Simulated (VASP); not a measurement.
# Te (R-3m) in VASP: notebook

Runs on Te. Level: LDA. Tasks: single point.

Program: VASP 6.6.1. These are calculated values, not measurements. Logs are shortened: lines on timing, memory, paths and dates and some standing lists are left out, and cuts for length are marked.

**1. The cell of the first run**

Symmetry: R-3m, No. 166, trigonal system. The conventional cell has a = 4.702 Å, b = 4.702 Å, c = 5.172 Å, α = 90.00°, β = 90.00°, γ = 120.00°. Within 4.2 Å of Te (site symmetry -3m) lie 6 Te at 3.22 Å.

**2. Single point, LDA**

Contents of INCAR:

```
PREC = Accurate ; ENCUT = 500
EDIFF = 1E-6 ; ISMEAR = -1
SIGMA = 0.02 ; LREAL = False
LASPH = True ; NELM = 120
ALGO = Normal ; ISIF = 2
LWAVE = False ; LCHARG = True
LELF = True ; LVHAR = True
NBANDS = 9 ; GGA_COMPAT = False
```

Contents of KPOINTS:

```
regular mesh
0
Gamma
  14 14 14
```

Contents of POSCAR:

```
Te
1.0
    2.3511296351      1.3574253277      1.7241180786
   -2.3511296351      1.3574253277      1.7241180786
    0.0000000000     -2.7148506555      1.7241180786
Te
1
Direct
    0.5000000000      0.5000000000      0.5000000000
```

Potentials or basis: VASP PAW LDA potentials, release 64 (Te).

Run with:

```console
$ cat potpaw_LDA.64/Te/POTCAR > POTCAR
$ mpirun -np 1 vasp_std > vasp.out
```

OUTCAR:

```text
PREC = Accurate
   ENCUT = 500
   EDIFF = 1E-6
   ISMEAR = -1
   LREAL = False
   LASPH = True
   NELM = 120
   ISIF = 2

 ion  position               nearest neighbor table
   1  0.500  0.500  0.500-

  LATTYP: Found a trigonal (rhomboedric) cell.
 ALAT       =     3.2160530515
 COS(alpha) =    -0.0688991668

  Lattice vectors:

 A1 = (   2.3511296351,   1.3574253277,   1.7241180786)
 A2 = (  -2.3511296351,   1.3574253277,   1.7241180786)
 A3 = (   0.0000000000,  -2.7148506555,   1.7241180786)

Analysis of symmetry for initial positions (statically):
=====================================================================
 Subroutine PRICEL returns:
 Original cell was already a primitive cell.

 Routine SETGRP: Setting up the symmetry group for a
 trigonal (rhombohedral) supercell.

 Subroutine GETGRP returns: Found 12 space group operations
 (whereof 12 operations were pure point group operations)
 out of a pool of 12 trial point group operations.

The static configuration has the point symmetry D_3d.

Analysis of symmetry for dynamics (positions and initial velocities):
=====================================================================
 Subroutine PRICEL returns:
 Original cell was already a primitive cell.

 Routine SETGRP: Setting up the symmetry group for a
 trigonal (rhombohedral) supercell.

 Subroutine GETGRP returns: Found 12 space group operations
 (whereof 12 operations were pure point group operations)
 out of a pool of 12 trial point group operations.

The dynamic configuration has the point symmetry D_3d.

 Subroutine INISYM returns: Found 12 space group operations
 (whereof 12 operations are pure point group operations),
 and found     1 'primitive' translations

----------------------------------------------------------------------------------------

                                     Primitive cell

  volume of cell :      33.0150

  direct lattice vectors                    reciprocal lattice vectors
     2.351129635  1.357425328  1.724118079     0.212663731  0.122781462  0.193335559
    -2.351129635  1.357425328  1.724118079    -0.212663731  0.122781462  0.193335559
     0.000000000 -2.714850655  1.724118079     0.000000000 -0.245562925  0.193335559

  length of vectors
     3.216053052  3.216053052  3.216053052     0.312537659  0.312537659  0.312537659

  position of ions in fractional coordinates (direct lattice)
     0.500000000  0.500000000  0.500000000

  ion indices of the primitive-cell ions
   primitive index   ion index
[... 76 lines left out ...]
   NSW    =      0    number of steps for IOM
   IBRION =     -1    ionic relax: 0-MD 1-quasi-New 2-CG
   NFREE  =      0    steps in history (QN), initial steepest desc. (CG)
   ISIF   =      2    stress and relaxation
   ISYM   =      2    0-nonsym 1-usesym 2-fastsym
   POTIM  = 0.5000    time-step for ionic-motion
   TEBEG  =    0.0;   TEEND  =   0.0 temperature during run
   PSTRESS=    0.0 pullay stress
   NELECT =       6.0000    total number of electrons
   NUPDOWN=      -1.0000    fix difference up-down
   EMIN   =  10.00;   EMAX   =-10.00  energy-range for DOS
   EFERMI =   0.00;   METHOD = LEGACY
   ISMEAR =    -1;   SIGMA  =   0.02  broadening in eV -4-tet -1-fermi 0-gaus
   EFERMI_NEDOS =   21; number of points for ismear=-14 and -15
   IALGO  =     38    algorithm
   IMIX   =      4    mixing-type and parameters
     AMIX     =   0.40;   BMIX     =  1.00
     AMIX_MAG =   1.60;   BMIX_MAG =  1.00
  volume/ion in A,a.u.               =      33.01       222.80
  Fermi-wavevector in a.u.,A,eV,Ry     =   0.927303  1.752349 11.699525  0.859891
  Thomas-Fermi vector in A             =   2.053358
   LORBIT       =      0    0 simple, 1 ext, 2 COOP (PROOUT), +10 PAW based schemes
   GGA     = CA    functional components
   LHFCALC =     F    Hartree Fock is set to
   AEXX    =    0.0000 exact exchange contribution
   IVDW    =     0    specifies the selected vdW correction
   LEPSILON=     F    determine dielectric tensor
   LRPA    =     F    only Hartree local field effects (RPA)
 non-spin polarized calculation
  energy-cutoff  :      500.00
  volume of cell :       33.01
 maximum number of plane-waves:       861
   NGX = 11   NGY = 11   NGZ = 11

 number of electron       6.0000001 magnetization

 Free energy of the ion-electron system (eV)
  ---------------------------------------------------
  ext. energy  EPLUGINS =         0.00000000
  ---------------------------------------------------
  free energy    TOTEN  =        -3.75566046 eV

  energy without entropy =       -3.75484108  energy(sigma->0) =       -3.75525077

 E-fermi :   6.1362     XC(G=0):  -9.4669

 val. band max:        6.1234151080   @ k =   0.3571   0.1429   0.0714
 cond. band min:       6.1650838562   @ k =  -0.2857  -0.3571   0.2143
 fundamental gap:      0.0416687482
 Fermi energy:         6.1362055011

 k-point     1 :       0.0000    0.0000    0.0000
  band No.  band energies     occupation
      1      -7.3788      2.00000
      2       7.0461      0.00000
      3       7.4935      0.00000
      4       7.4935      0.00000
      5      12.3041      0.00000
      6      12.3041      0.00000
      7      12.4767      0.00000
      8      22.5915      0.00000
      9      22.6639      0.00000
[... 265 lines left out ...]
 k-point    24 :       0.2857    0.1429    0.0000
  band No.  band energies     occupation
      1      -6.2451      2.00000
      2       2.5522      2.00000
      3       5.7956      2.00000
      4       8.2036      0.00000
      5      13.5963      0.00000
      6      15.3150      0.00000
      7      17.1375      0.00000
      8      17.8684      0.00000
      9      19.4716      0.00000

 [... further k-points ...]

------------------------ aborting loop because EDIFF is reached ----------------------------------------

  FORCE on cell =-STRESS in cart. coord.  units (eV):
  Direction    XX          YY          ZZ          XY          YZ          ZX
  --------------------------------------------------------------------------------------
  -------------------------------------------------------------------------------------
  Total       -0.9388613     -0.9388613     -0.7027795      0.0000000      0.0000000      0.0000000
  in kB      -45.5618385    -45.5618385    -34.1050646      0.0000000      0.0000000      0.0000000
  external PRESSURE =     -41.7429139 kB  Pullay stress =       0.0000000 kB

 VOLUME and BASIS-vectors are now :
 -----------------------------------------------------------------------------
  energy-cutoff  :      500.00
  volume of cell :       33.01
      direct lattice vectors                 reciprocal lattice vectors
     2.351129635  1.357425328  1.724118079     0.212663731  0.122781462  0.193335559
    -2.351129635  1.357425328  1.724118079    -0.212663731  0.122781462  0.193335559
     0.000000000 -2.714850655  1.724118079     0.000000000 -0.245562925  0.193335559

 POSITION                                       TOTAL-FORCE (eV/Angst)
 -----------------------------------------------------------------------------------
      0.00000     -0.00000      2.58618         0.000000     -0.000000     -0.000000
 -----------------------------------------------------------------------------------
    total drift:                                0.000000      0.000000     -0.000000

  FREE ENERGIE OF THE ION-ELECTRON SYSTEM (eV)
  ---------------------------------------------------
  free  energy   TOTEN  =        -3.7556604572 eV

  energy  without entropy=       -3.7548410830  energy(sigma->0) =       -3.75525077
```

It took 23 s on 1 thread of Intel Xeon 8481C, shared host; peak memory 0.19 GiB.

What came out:

```yaml
Free_energy: -3.7557 eV
Pressure: -4.2 GPa
Band_gap_on_the_k_mesh: zero (bands 3 and 4 overlap by 4.55 eV)
```

Levels at points of the mesh, in eV from the Fermi level:
```
           k point  band 1  band 2  band 3  band 4  band 5  band 6  band 7  band 8
(0.00, 0.00, 0.00)  -13.52    0.91    1.36    1.36    6.17    6.17    6.34   16.46
(0.50, 0.00, 0.00)  -11.83   -5.83    2.26    2.57    7.69    8.74    9.81   10.99
(0.50, 0.50, 0.00)  -10.16   -4.60   -3.92    2.25    3.58   10.18   12.01   12.15
(0.50, 0.50, 0.50)   -8.44   -3.16   -3.16   -2.28    4.11    4.11    5.50    7.27
```

Caveat: the cell stands under tension; spin-orbit coupling is left out, which moves the levels of the heavy elements.

**3. Single point, LDA**

This run uses another cell than the first one, of 31.15 Å³/atom.

Contents of INCAR:

```
SYSTEM = Te
ALGO = Normal
EDIFF = 1E-6
ENCUT = 500
GGA_COMPAT = .FALSE.
ISIF = 2
ISMEAR = -1
LASPH = .TRUE.
LCHARG = .TRUE.
LELF = .TRUE.
LREAL = .FALSE.
LVHAR = .TRUE.
LWAVE = .FALSE.
NBANDS = 9
NELM = 120
PREC = Accurate
SIGMA = 0.02
```

Contents of KPOINTS:

```
k-points
0
G
  14 14 14
  0 0 0
```

Contents of POSCAR:

```
Te
1.0
    2.3059043427      1.3313144930      1.6909537039
   -2.3059043427      1.3313144930      1.6909537039
    0.0000000000     -2.6626289860      1.6909537039
Te
1
Direct
    0.5000000000      0.5000000000      0.5000000000
```

Potentials or basis: VASP PAW LDA potentials, release 64 (Te).

Run with:

```console
$ cat potpaw_LDA.64/Te/POTCAR > POTCAR
$ mpirun -np 1 vasp_std > vasp.out
```

Wall time 52 s (1 thread of Intel Xeon 8481C, shared host); peak memory 0.18 GiB.

It converged, with:

```yaml
Free_energy: -3.7886 eV
Pressure: -1.4 GPa
Band_gap_on_the_k_mesh: zero (bands 3 and 4 overlap by 4.92 eV)
```

Stress tensor (GPa, compression positive):
```
-1.50  0.00  0.00
 0.00 -1.50  0.00
 0.00  0.00 -1.05
```

Levels at points of the mesh, in eV from the Fermi level:
| k point | band 1 | band 2 | band 3 | band 4 | band 5 | band 6 | band 7 |
| --- | --- | --- | --- | --- | --- | --- | --- |
| (0.00, 0.00, 0.00) | -13.97 | 0.97 | 1.43 | 1.43 | 6.10 | 6.10 | 6.59 |
| (0.50, 0.00, 0.00) | -12.10 | -6.29 | 2.45 | 2.78 | 7.70 | 8.99 | 9.92 |
| (0.50, 0.50, 0.00) | -10.23 | -4.96 | -4.23 | 1.95 | 3.93 | 10.45 | 12.18 |
| (0.50, 0.50, 0.50) | -8.28 | -3.40 | -3.40 | -2.45 | 3.91 | 3.91 | 5.37 |

Caveat: spin-orbit coupling is left out, which moves the levels of the heavy elements.

The gap in the log of VASP goes by the Fermi energy; the results here count the filled bands.